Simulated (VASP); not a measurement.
# TaRh3N4: single point with PBE

TaRh3N4:

```
Ta Rh N
1.0
     3.19617   -3.30447    0.00068
     3.19617    3.30447    0.00068
    -0.07932    0.00000    4.55549
Ta Rh N
1 3 4
Cartesian
  2.8484 0.0000 2.0324
  0.0567 0.0000 2.5982
  4.7669 1.4475 4.4703
  4.7669 -1.4475 4.4703
  3.2595 -1.7744 1.1893
  1.7323 0.0000 3.6945
  4.4806 0.0000 3.1393
  3.2595 1.7744 1.1893
```

```
Program             : VASP 6.6.1
Task                : single point
Functional          : PBE
Potentials or basis : VASP PAW PBE potentials, release 64 (Ta_pv, Rh_pv, N)
Cutoff              : 520 eV
k mesh              : 8 × 8 × 8
Occupations         : gaussian, width 0.1 eV
Spin                : no spin polarisation
```

```
Pressure               : 0.3 GPa
Largest force          : 0.058 eV/Å
Band gap on the k mesh : zero (bands 38 and 39 overlap by 0.34 eV)
```

Forces on the atoms (eV/Å):
```
Ta  -0.031  0.000 -0.036
Rh  -0.018  0.000 -0.011
Rh  -0.004  0.002  0.006
Rh  -0.004 -0.002  0.006
N    0.016 -0.052 -0.018
N   -0.019  0.000  0.051
N    0.044  0.000  0.021
N    0.016  0.052 -0.018
```

Levels at points of the mesh, in eV from the Fermi level:
```
           k point  band 34  band 35  band 36  band 37  band 38  band 39  band 40  band 41  band 42  band 43
(0.00, 0.00, 0.00)    -1.50    -1.25    -1.02    -1.01    -0.86    -0.08     0.97     0.97     1.06     1.10
(0.50, 0.00, 0.00)    -1.61    -1.33    -1.31    -0.77     0.10     0.26     0.71     1.27     1.60     1.99
(0.50, 0.50, 0.00)    -1.61    -1.44    -1.29    -0.90    -0.15     0.09     0.56     1.17     1.34     2.44
(0.00, 0.00, 0.50)    -1.64    -1.29    -1.28    -0.47    -0.22     0.36     0.50     1.09     2.06     2.32
(0.50, 0.00, 0.50)    -1.62    -1.24    -1.18    -0.89     0.08     0.41     0.48     1.07     1.38     2.11
(0.50, 0.50, 0.50)    -1.73    -1.70    -0.95    -0.84    -0.66     0.52     0.64     1.27     1.36     2.12
```

Run time: 10 min on 1 thread of Intel Xeon 8481C (shared host), peak memory 0.62 GiB.

Caveat: spin-orbit coupling is left out, which moves the levels of the heavy elements.
